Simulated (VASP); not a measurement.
**AlN: single point with PBE+D3(BJ)**

System: AlN, a slab with vacuum.

```xyz
2
Lattice="2.9260 0.0000 0.0000 -1.4630 2.5340 0.0000 0.0000 0.0000 28.0000" Properties=species:S:1:pos:R:3 pbc="T T T"
Al    0.0000    1.6893   14.0715
N     1.4630    0.8447   13.9285
```

```yaml
Program: VASP 6.6.1
Task: single point
Functional: PBE
Dispersion: D3(BJ)
Potentials_or_basis: VASP PAW PBE potentials, release 64 (Al, N)
Cutoff: 520 eV
k_mesh: 9 × 9 × 1
Occupations: gaussian, width 0.02 eV
Spin: no spin polarisation
```

```yaml
Largest_force: 0.477 eV/Å
Band_gap_on_the_k_mesh: 3.03 eV (least direct gap 3.42 eV)
Dispersion_energy_per_atom: -0.106 eV
```

Forces on the atoms (eV/Å):
```
Al   0.000  0.000 -0.477
N    0.000  0.000  0.477
```

Levels at points of the mesh, in eV from the valence-band top:
```
           k point  band 1  band 2  band 3  band 4  band 5  band 6  band 7  band 8
(0.00, 0.00, 0.00)  -14.19   -2.70   -0.39   -0.39    3.03    4.80    5.16    5.71
```

It took 120 s on 1 thread of Intel Xeon 8481C (shared host), peak memory 0.34 GiB.
